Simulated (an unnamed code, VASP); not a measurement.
Si3N4 in VASP and in the unnamed code

```
CELL_PARAMETERS angstrom
7.61400 0.00000 0.00000
-3.80700 6.59392 0.00000
0.00000 0.00000 2.91230
ATOMIC_POSITIONS crystal
Si 0.17397 0.76785 0.25000
Si 0.40611 0.17397 0.75000
Si 0.23215 0.40611 0.25000
Si 0.82603 0.23215 0.75000
Si 0.59389 0.82603 0.25000
Si 0.76785 0.59389 0.75000
N 0.33333 0.66667 0.25000
N 0.66667 0.33333 0.75000
N 0.32976 0.02991 0.25000
N 0.29985 0.32976 0.75000
N 0.97009 0.29985 0.25000
N 0.67024 0.97009 0.75000
N 0.70015 0.67024 0.25000
N 0.02991 0.70015 0.75000
```

Alike in both runs: functional PBE; k mesh 4 × 4 × 9; occupations fermi-dirac, width 0.02 eV; no spin polarisation.

The unnamed code relaxed the structure, and its values are those at the end. VASP's run is a single point on that final structure, the one shown.

```csv
,VASP,unnamed code
version,VASP 6.6.1,unnamed code
potentials or method,"VASP PAW PBE potentials, release 64 (Si, N)","plane-wave PAW, scalar-relativistic"
plane-wave cutoff (eV),520,420
valence electrons in the cell,64,64
```

```csv
,VASP,unnamed code,unnamed code less VASP
gap on the k mesh at the Fermi level (eV),4.32,4.33,+0.012
pressure (GPa),4.0,4.3,+0.29
```

The unnamed code's warnings: stress scf threshold loose.

Time and hardware:

- unnamed code: 48 s of wall time on 1 thread of an Intel Xeon Platinum 8259CL (Skylake/Cascade Lake), started by `dft run input.yaml --threads 1 --pin off --max-ram 3072MiB --backend cpu --events-out ev --progress --plain --runs-dir out`.

Each time is that of a single run on a host shared with other jobs, which can slow it. The unnamed code's time covers its whole relaxation, of 6 steps. The unnamed code was a development build. These times show the scale of the cost.
